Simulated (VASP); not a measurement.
Set up this calculation in VASP 6.6.1, as the native input.

* Task: single point
* Functional: PBE
* Potentials or basis: VASP PAW PBE potentials, release 64 (Ce, O)
* Cutoff: 600 eV
* k mesh: 1 × 1 × 1, shifted
* Occupations: gaussian, width 0.01 eV
* Spin: no spin polarisation
* Dipole correction: no
* Further INCAR settings: ALGO = Normal; EDIFF = 1e-06; NBANDS = 19

The structure of CeO2 lies in POSCAR:

```
CeO2
1.0
    0.0000000000      2.6615208400      2.6615208400
    2.6615208400      0.0000000000      2.6615208400
    2.6615208400      2.6615208400      0.0000000000
Ce O
1 2
Direct
    0.0000000000      0.0000000000      0.0000000000
    0.2650000000      0.2500000000      0.2400000000
    0.7500000000      0.7700000000      0.7450000000
```

The input as run:

INCAR

```
ALGO = Normal ; EDIFF = 1E-6
ENCUT = 600 ; GGA = PE
GGA_COMPAT = False ; ISIF = 2
ISMEAR = 0 ; LASPH = True
LCHARG = False ; LMAXMIX = 6
LREAL = False ; LWAVE = False
NBANDS = 19 ; NELM = 200
PREC = Accurate ; SIGMA = 0.01
```

KPOINTS

```
Automatic mesh
0
Gamma
  1 1 1
  0.5 0.5 0.5
```

Potentials or basis: VASP PAW PBE potentials, release 64 (Ce, O).

Run with:

```bash
$ cat potpaw_PBE.64/Ce/POTCAR potpaw_PBE.64/O/POTCAR > POTCAR
$ mpirun -np 1 vasp_std > vasp.out
```

It gave:

| Property | Result |
| --- | --- |
| Pressure | 20.9 GPa |
| Largest force | 0.603 eV/Å |
| Band gap on the k mesh | 2.89 eV (least direct gap 2.90 eV) |

Caveat: the k points lie up to 2.04 Å⁻¹ apart; an empty level that is flat over the whole mesh marks a ghost state of the potentials, not a band; spin-orbit coupling is left out, which moves the levels of the heavy elements; a shifted mesh leaves out Γ, where band edges can lie.

Run time: 37 s on 1 thread of Intel Xeon 8259CL, on a shared host, peak memory 0.18 GiB.
